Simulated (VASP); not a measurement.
# BaP (Pm-3m) in VASP: a series of runs

Runs on BaP. Level: PBE. Tasks: relaxation of cell and atoms, single point.

Program: VASP 6.6.1. These are calculated values, not measurements. Logs are shortened: lines on timing, memory, paths and dates and some standing lists are left out, and cuts for length are marked.

**1. The cell of the first run**

Symmetry: Pm-3m, No. 221, cubic system. Conventional cell: a = 4.017 Å, b = 4.017 Å, c = 4.017 Å, α = 90.00°, β = 90.00°, γ = 90.00°. Ba (site symmetry m-3m) has 8 P at 3.48 Å and 6 Ba at 4.02 Å within 4.6 Å. Within 4.6 Å of P (site symmetry m-3m) lie 8 Ba at 3.48 Å and 6 P at 4.02 Å.

The cell was generated, and may not be a known phase.

**2. Relaxation of cell and atoms, PBE**

INCAR

```
  PREC = Accurate
  ENCUT = 600
  EDIFF = 1E-6
  ISMEAR = 0
  SIGMA = 0.1
  LREAL = False
  LASPH = True
  NELM = 80
  ALGO = Normal
  ISIF = 3
  LWAVE = False
  LCHARG = False
  GGA = PE
  IBRION = 2
  NSW = 90
  EDIFFG = -0.04
```

KPOINTS

```
regular mesh
0
Gamma
  4 4 4
```

POSCAR

```
BaP
1.0
    4.0173797700      0.0000000000      0.0000000000
    0.0000000000      4.0173797700      0.0000000000
    0.0000000000      0.0000000000      4.0173797700
Ba P
1 1
Direct
    0.5000000000      0.5000000000      0.5000000000
    0.0000000000      0.0000000000      0.0000000000
```

Potentials or basis: VASP PAW PBE potentials, release 64 (Ba_sv, P).

Command:

```bash
$ cat potpaw_PBE.64/Ba_sv/POTCAR potpaw_PBE.64/P/POTCAR > POTCAR
$ mpirun -np 1 vasp_std > vasp.out
```

OUTCAR:

```text
PREC = Accurate
   ENCUT = 600
   EDIFF = 1E-6
   ISMEAR = 0
   LREAL = False
   LASPH = True
   NELM = 80
   ISIF = 3
   GGA = PE
   IBRION = 2
   NSW = 90
   EDIFFG = -0.04

 ion  position               nearest neighbor table
   1  0.500  0.500  0.500-   2 3.48   2 3.48   2 3.48   2 3.48   2 3.48   2 3.48   2 3.48   2 3.48

   2  0.000  0.000  0.000-   1 3.48   1 3.48   1 3.48   1 3.48   1 3.48   1 3.48   1 3.48   1 3.48

  LATTYP: Found a simple cubic cell.
 ALAT       =     4.0173797700

  Lattice vectors:

 A1 = (   4.0173797700,   0.0000000000,   0.0000000000)
 A2 = (   0.0000000000,   4.0173797700,   0.0000000000)
 A3 = (   0.0000000000,   0.0000000000,   4.0173797700)

Analysis of symmetry for initial positions (statically):
=====================================================================
 Subroutine PRICEL returns:
 Original cell was already a primitive cell.

 Routine SETGRP: Setting up the symmetry group for a
 simple cubic supercell.

 Subroutine GETGRP returns: Found 48 space group operations
 (whereof 48 operations were pure point group operations)
 out of a pool of 48 trial point group operations.

The static configuration has the point symmetry O_h .

Analysis of symmetry for dynamics (positions and initial velocities):
=====================================================================
 Subroutine PRICEL returns:
 Original cell was already a primitive cell.

 Routine SETGRP: Setting up the symmetry group for a
 simple cubic supercell.

 Subroutine GETGRP returns: Found 48 space group operations
 (whereof 48 operations were pure point group operations)
 out of a pool of 48 trial point group operations.

The dynamic configuration has the point symmetry O_h .

 Subroutine INISYM returns: Found 48 space group operations
 (whereof 48 operations are pure point group operations),
 and found     1 'primitive' translations

----------------------------------------------------------------------------------------

                                     Primitive cell

  volume of cell :      64.8379

  direct lattice vectors                    reciprocal lattice vectors
     4.017379770  0.000000000  0.000000000     0.248918464  0.000000000  0.000000000
     0.000000000  4.017379770  0.000000000     0.000000000  0.248918464  0.000000000
     0.000000000  0.000000000  4.017379770     0.000000000  0.000000000  0.248918464

  length of vectors
     4.017379770  4.017379770  4.017379770     0.248918464  0.248918464  0.248918464

  position of ions in fractional coordinates (direct lattice)
     0.500000000  0.500000000  0.500000000
     0.000000000  0.000000000  0.000000000

  ion indices of the primitive-cell ions
   primitive index   ion index
                 1           1
                 2           2

----------------------------------------------------------------------------------------

 KPOINTS: regular mesh

Automatic generation of k-mesh.
 Grid dimensions read from file:
 generate k-points for:    4    4    4

 Generating k-lattice:

  Cartesian coordinates                     Fractional coordinates (reciprocal lattice)
     0.062229616  0.000000000  0.000000000     0.250000000  0.000000000  0.000000000
     0.000000000  0.062229616  0.000000000     0.000000000  0.250000000  0.000000000
     0.000000000  0.000000000  0.062229616     0.000000000  0.000000000  0.250000000

  Length of vectors
     0.062229616  0.062229616  0.062229616

  Shift w.r.t. Gamma in fractional coordinates (k-lattice)
     0.000000000  0.000000000  0.000000000

 Subroutine IBZKPT returns following result:
 ===========================================

 Found     10 irreducible k-points:

 Following reciprocal coordinates:
            Coordinates               Weight
  0.000000  0.000000  0.000000      1.000000
  0.250000  0.000000  0.000000      6.000000
  0.500000  0.000000  0.000000      3.000000
  0.250000  0.250000  0.000000     12.000000
  0.500000  0.250000  0.000000     12.000000
  0.500000  0.500000  0.000000      3.000000
  0.250000  0.250000  0.250000      8.000000
  0.500000  0.250000  0.250000     12.000000
  0.500000  0.500000  0.250000      6.000000
  0.500000  0.500000  0.500000      1.000000
   k-points           NKPTS =     10   k-points in BZ     NKDIM =     10   number of bands    NBANDS=     11
   number of dos      NEDOS =    301   number of ions     NIONS =      2
   total plane-waves  NPLWV =  32768
   dimension x,y,z NGX =    32 NGY =   32 NGZ =   32
   dimension x,y,z NGXF=    64 NGYF=   64 NGZF=   64
   ions per type =               1   1
   NGX,Y,Z   is equivalent  to a cutoff of  13.24, 13.24, 13.24 a.u.
   NGXF,Y,Z  is equivalent  to a cutoff of  26.48, 26.48, 26.48 a.u.
 SYSTEM =  unknown system
   PREC   = accura    normal or accurate (medium, high low for compatibility)
   ISTART =      0    job   : 0-new  1-cont  2-samecut
   ICHARG =      2    charge: 1-file 2-atom 10-const
   ISPIN  =      1    spin polarized calculation?
[... 79 lines left out ...]
      1     -24.6407      2.00000
      2     -10.1659      2.00000
      3     -10.1659      2.00000
      4     -10.1659      2.00000
      5      -5.2082      2.00000
      6       0.4365      2.00000
      7       0.4365      2.00000
      8       0.4365      2.00000
      9       8.9753      0.00000
     10       8.9753      0.00000
     11       8.9753      0.00000

------------------------ aborting loop because EDIFF is reached ----------------------------------------

  FORCE on cell =-STRESS in cart. coord.  units (eV):
  Direction    XX          YY          ZZ          XY          YZ          ZX
  --------------------------------------------------------------------------------------
  -------------------------------------------------------------------------------------
  Total       -0.7479246     -0.7479246     -0.7479246     -0.0000000     -0.0000000     -0.0000000
  in kB      -18.4816070    -18.4816070    -18.4816070     -0.0000000     -0.0000000     -0.0000000
  external PRESSURE =     -18.4816070 kB  Pullay stress =       0.0000000 kB

 VOLUME and BASIS-vectors are now :
 -----------------------------------------------------------------------------
  energy-cutoff  :      600.00
  volume of cell :       64.84
      direct lattice vectors                 reciprocal lattice vectors
     4.017379770  0.000000000  0.000000000     0.248918464  0.000000000  0.000000000
     0.000000000  4.017379770  0.000000000     0.000000000  0.248918464  0.000000000
     0.000000000  0.000000000  4.017379770     0.000000000  0.000000000  0.248918464

 POSITION                                       TOTAL-FORCE (eV/Angst)
 -----------------------------------------------------------------------------------
      2.00869      2.00869      2.00869         0.000000      0.000000      0.000000
      0.00000      0.00000      0.00000         0.000000      0.000000      0.000000
 -----------------------------------------------------------------------------------
    total drift:                                0.000000     -0.000000     -0.000000

  FREE ENERGIE OF THE ION-ELECTRON SYSTEM (eV)
  ---------------------------------------------------
  free  energy   TOTEN  =        -8.5724932379 eV

  energy  without entropy=       -8.5473936096  energy(sigma->0) =       -8.55994342

--------------------------------------- Ionic step        2  -------------------------------------------

 number of electron      15.0000002 magnetization

 Free energy of the ion-electron system (eV)
  ---------------------------------------------------
  ext. energy  EPLUGINS =         0.00000000
  ---------------------------------------------------
  free energy    TOTEN  =        -8.59227026 eV

  energy without entropy =       -8.56659202  energy(sigma->0) =       -8.57943114

 E-fermi :   3.2250     XC(G=0):  -9.1570

 val. band max:        2.8827960097   @ k =   0.5000   0.0000   0.0000
 cond. band min:       3.2418200164   @ k =   0.2500   0.0000   0.0000
 fundamental gap:      0.3590240067
 Fermi energy:         3.2249605353

 k-point     1 :       0.0000    0.0000    0.0000
  band No.  band energies     occupation
      1     -24.3562      2.00000
      2      -9.2588      2.00000
      3      -9.2588      2.00000
      4      -9.2588      2.00000
      5      -6.1190      2.00000
      6       3.6200      0.00000
      7       3.6200      0.00000
      8       3.6200      0.00000
      9       4.1058      0.00000
     10       4.1058      0.00000
     11       6.9944      0.00000
[... 113 lines left out ...]
 k-point    10 :       0.5000    0.5000    0.5000
  band No.  band energies     occupation
      1     -24.1685      2.00000
      2      -9.7766      2.00000
      3      -9.7766      2.00000
      4      -9.7766      2.00000
      5      -4.8928      2.00000
      6       0.5791      2.00000
      7       0.5791      2.00000
      8       0.5791      2.00000
      9       9.6036      0.00000
     10       9.6036      0.00000
     11       9.6036      0.00000

------------------------ aborting loop because EDIFF is reached ----------------------------------------

  FORCE on cell =-STRESS in cart. coord.  units (eV):
  Direction    XX          YY          ZZ          XY          YZ          ZX
  --------------------------------------------------------------------------------------
  -------------------------------------------------------------------------------------
  Total        0.0402789      0.0402789      0.0402789     -0.0000000     -0.0000000      0.0000000
  in kB        1.0511845      1.0511845      1.0511845     -0.0000000     -0.0000000      0.0000000
  external PRESSURE =       1.0511845 kB  Pullay stress =       0.0000000 kB

 VOLUME and BASIS-vectors are now :
 -----------------------------------------------------------------------------
  energy-cutoff  :      600.00
  volume of cell :       61.39
      direct lattice vectors                 reciprocal lattice vectors
     3.944902488  0.000000000 -0.000000000     0.253491690  0.000000000 -0.000000000
    -0.000000000  3.944902488  0.000000000    -0.000000000  0.253491690  0.000000000
     0.000000000 -0.000000000  3.944902488     0.000000000 -0.000000000  0.253491690

 POSITION                                       TOTAL-FORCE (eV/Angst)
 -----------------------------------------------------------------------------------
      1.97245      1.97245      1.97245         0.000000     -0.000000      0.000000
      0.00000      0.00000      0.00000        -0.000000      0.000000      0.000000
 -----------------------------------------------------------------------------------
    total drift:                                0.000000     -0.000000     -0.000000

  FREE ENERGIE OF THE ION-ELECTRON SYSTEM (eV)
  ---------------------------------------------------
  free  energy   TOTEN  =        -8.5922702642 eV

  energy  without entropy=       -8.5665920217  energy(sigma->0) =       -8.57943114

 reached required accuracy - stopping structural energy minimisation
```

Run time: 9.7 s. Hardware: 1 thread of Intel Xeon 8481C, shared host; peak memory 0.19 GiB.

Results:

| Item | Value |
| --- | --- |
| Free energy | -8.5923 eV |
| Relaxed volume | 30.70 Å³/atom |
| Relaxed cell | a = 3.945 Å, b = 3.945 Å, c = 3.945 Å, α = 90.00°, β = 90.00°, γ = 90.00° |
| Space group after relaxing (to 0.1 Å) | Pm-3m (No. 221) |
| Energy gained by relaxing | 9.9 meV/atom |
| Ionic steps | 2 |
| Pressure after relaxing | 0.1 GPa |
| Band gap on the k mesh | zero (an odd number of electrons rules out a gap without spin polarisation) |

Step by step:
```tsv
step	energy change (eV)	largest force (eV/Å)	pressure (GPa)	volume (Å³)
1	0.0000	0.0000	-1.85	64.84
2	-0.0198	0.0000	0.11	61.39
```

Final structure:
```xyz
2
Lattice="3.9449 0.0000 0.0000 0.0000 3.9449 0.0000 0.0000 0.0000 3.9449" Properties=species:S:1:pos:R:3 pbc="T T T"
Ba    1.9725    1.9725    1.9725
P     0.0000    0.0000    0.0000
```

Levels at points of the mesh, in eV from the Fermi level:
| k point | band 5 | band 6 | band 7 | band 8 | band 9 | band 10 |
| --- | --- | --- | --- | --- | --- | --- |
| (0.00, 0.00, 0.00) | -9.34 | 0.40 | 0.40 | 0.40 | 0.88 | 0.88 |
| (0.50, 0.00, 0.00) | -8.22 | -2.93 | -0.34 | -0.34 | 1.92 | 5.42 |
| (0.50, 0.50, 0.00) | -8.69 | -1.22 | -1.22 | 0.64 | 1.48 | 3.13 |
| (0.50, 0.50, 0.50) | -8.12 | -2.65 | -2.65 | -2.65 | 6.38 | 6.38 |

Caveat: the k points lie up to 0.40 Å⁻¹ apart in the final cell, too coarse for converged energies and pressures of a metal; spin-orbit coupling is left out, which moves the levels of the heavy elements; an odd number of electrons without spin polarisation forces a metal; a magnetic or distorted state may lie lower.

**3. Single point, PBE**

This run uses another cell than the first one, of 29.99 Å³/atom.

INCAR

```
SYSTEM = BaP
PREC = Accurate
ENCUT = 520
EDIFF = 1E-7
ISMEAR = 0
SIGMA = 0.1
LREAL = .FALSE.
LASPH = .TRUE.
NELM = 60
ALGO = Normal
ISIF = 2
LWAVE = .FALSE.
LCHARG = .TRUE.
GGA = PE
LELF = .TRUE.
LVHAR = .TRUE.
NBANDS = 14
```

KPOINTS

```
regular mesh
0
G
  14 14 14
  0 0 0
```

POSCAR

```
BaP
1.0
    3.9142724311      0.0000000000      0.0000000000
    0.0000000000      3.9142724311      0.0000000000
    0.0000000000      0.0000000000      3.9142724311
Ba P
1 1
Direct
    0.5000000000      0.5000000000      0.5000000000
    0.0000000000      0.0000000000      0.0000000000
```

Potentials or basis: VASP PAW PBE potentials, release 64 (Ba_sv, P).

Command:

```bash
$ cat potpaw_PBE.64/Ba_sv/POTCAR potpaw_PBE.64/P/POTCAR > POTCAR
$ mpirun -np 1 vasp_std > vasp.out
```

Wall time 49 s (1 thread of Intel Xeon 8481C, shared host); peak memory 0.24 GiB.

Results (log left out):

```
Free energy            : -8.5283 eV
Pressure               : 0.7 GPa
Band gap on the k mesh : zero (an odd number of electrons rules out a gap without spin polarisation)
```

Levels at points of the mesh, in eV from the Fermi level:
| k point | band 4 | band 5 | band 6 | band 7 | band 8 | band 9 | band 10 | band 11 | band 12 | band 13 |
| --- | --- | --- | --- | --- | --- | --- | --- | --- | --- | --- |
| (0.00, 0.00, 0.00) | -12.28 | -9.27 | 0.55 | 0.55 | 0.55 | 0.98 | 0.98 | 4.10 | 5.86 | 5.86 |
| (0.50, 0.00, 0.00) | -12.17 | -8.06 | -2.85 | -0.23 | -0.23 | 2.06 | 5.54 | 6.14 | 6.63 | 6.82 |
| (0.50, 0.50, 0.00) | -12.09 | -8.60 | -1.09 | -1.09 | 0.79 | 1.63 | 3.33 | 3.71 | 3.71 | 8.14 |
| (0.50, 0.50, 0.50) | -12.83 | -8.00 | -2.59 | -2.59 | -2.59 | 6.65 | 6.65 | 6.65 | 7.64 | 7.64 |

Caveat: spin-orbit coupling is left out, which moves the levels of the heavy elements; an odd number of electrons without spin polarisation forces a metal; a magnetic or distorted state may lie lower.

**4. Relaxation of cell and atoms, PBE**

This run uses another cell than the first one, of 30.53 Å³/atom.

INCAR

```
SYSTEM = BaP
ALGO = Normal ; EDIFF = 1E-7
EDIFFG = -0.01 ; ENCUT = 600
GGA = PE ; IBRION = 2
ISIF = 3 ; ISMEAR = 0
LASPH = .TRUE. ; LCHARG = .FALSE.
LREAL = .FALSE. ; LWAVE = .FALSE.
NELM = 80 ; NSW = 100
PREC = Accurate ; SIGMA = 0.1
```

KPOINTS

```
k-points
0
G
  14 14 14
  0 0 0
```

POSCAR

```
BaP
1.0
    3.9375894215      0.0000000000      0.0000000000
    0.0000000000      3.9375894215      0.0000000000
    0.0000000000      0.0000000000      3.9375894215
Ba P
1 1
Direct
    0.5000000000      0.5000000000      0.5000000000
    0.0000000000      0.0000000000      0.0000000000
```

Command:

```bash
$ cat potpaw_PBE.64/Ba_sv/POTCAR potpaw_PBE.64/P/POTCAR > POTCAR
$ mpirun -np 1 vasp_std > vasp.out
```

Run time: 34 s. Hardware: 1 thread of Intel Xeon 8481C, shared host; peak memory 0.26 GiB.

It converged, with:

```yaml
Free_energy: -8.5310 eV
Pressure_after_relaxing: 0.0 GPa
Band_gap_on_the_k_mesh: zero (an odd number of electrons rules out a gap without spin polarisation)
```

Final structure:
```yaml
crystal:
  lattice:
    - [3.93759, 0.00000, 0.00000]
    - [0.00000, 3.93759, 0.00000]
    - [0.00000, 0.00000, 3.93759]
  atoms:
    - { symbol: Ba, position: [0.50000, 0.50000, 0.50000] }
    - { symbol: P, position: [0.00000, 0.00000, 0.00000] }
```

Levels at points of the mesh, in eV from the Fermi level:
```
           k point  band 4  band 5  band 6  band 7  band 8  band 9  band 10  band 11
(0.00, 0.00, 0.00)  -12.32   -9.23    0.53    0.53    0.53    1.02     1.02     3.95
(0.50, 0.00, 0.00)  -12.22   -8.08   -2.81   -0.21   -0.21    2.06     5.55     6.04
(0.50, 0.50, 0.00)  -12.14   -8.57   -1.09   -1.09    0.78    1.62     3.29     3.70
(0.50, 0.50, 0.50)  -12.84   -7.99   -2.53   -2.53   -2.53    6.55     6.55     6.55
```

Caveat: the relaxation stopped at its first step, so nothing moved; spin-orbit coupling is left out, which moves the levels of the heavy elements; an odd number of electrons without spin polarisation forces a metal; a magnetic or distorted state may lie lower.

**5. Overview**

| task | cell | k mesh | cutoff (eV) | gap on the mesh (eV) | pressure (GPa) |
| --- | --- | --- | --- | --- | --- |
| relaxation of cell and atoms | relaxed from a = 4.017 Å, 2 atoms | 4 × 4 × 4 | 600 | none | 0.1 |
| single point | a = 3.914 Å, 2 atoms | 14 × 14 × 14 | 520 | none | 0.7 |
| relaxation of cell and atoms | relaxed from a = 3.938 Å, 2 atoms | 14 × 14 × 14 | 600 | none | 0.0 |

Alike in all rows: level PBE; potentials or basis VASP PAW PBE potentials, release 64 (Ba_sv, P); no spin polarisation; smearing gaussian 0.1 eV.

Caveats: some runs use coarse meshes; spin-orbit coupling is left out, which moves the levels of the heavy elements; an odd number of electrons without spin polarisation forces a metal; a magnetic or distorted state may lie lower; the relaxation stopped at its first step, so nothing moved (at least some runs).

Total energies depend on the potentials used, so only differences within one code and one set of settings carry meaning.

The gap in the log of VASP goes by the Fermi energy; the results here count the filled bands.